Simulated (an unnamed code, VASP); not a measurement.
Mg in VASP and in the unnamed code

```
Mg
1.0
     3.06360    0.00000    0.00000
    -1.53180    2.65315    0.00000
     0.00000    0.00000    3.14946
Mg
1
Direct
  0.00000 0.00000 0.00000
```

Alike in both runs: task single point; functional PBEsol; k mesh 15 × 15 × 12; occupations gaussian, width 0.1 eV; no spin polarisation.

|  | VASP | unnamed code |
| --- | --- | --- |
| version | VASP 6.6.1 | unnamed code |
| potentials or method | VASP PAW PBE potentials, release 64 (Mg) | scalar-relativistic, plane waves, PAW |
| plane-wave cutoff (eV) | 520 | 420 |
| valence electrons in the cell | 2 | 10 |

```tsv
	VASP	unnamed code	unnamed code less VASP
gap on the k mesh at the Fermi level (eV)	none	none	-
pressure (GPa)	-0.4	-0.3	+0.03
traceless stress, the component that is largest in VASP (GPa)	-1.64	-1.64	0.000
```

VASP's potentials were made for PBE, not for PBEsol. A gap of «none» marks a metal or a gap that the smearing closes. VASP's potentials hold 2 valence electrons a cell and the unnamed code's 10, so a difference there can come from the potentials and not from the codes.

Time and hardware:

|  | VASP | unnamed code |
| --- | --- | --- |
| wall time | not given | 6.2 s |
| run on | 1 core | 1 thread |
| processor | Intel Xeon 8259CL | not recorded |
| launch command | `mpirun -np 1 vasp_std > vasp.out` | `dft run input.yaml --threads 1 --pin off --max-ram 1331MiB --backend cpu --events-out ev --progress --plain --runs-dir out` |

Each run was timed once on a shared host, so it is rough. A run may also have computed things that aren't shown. The unnamed code was a development build.
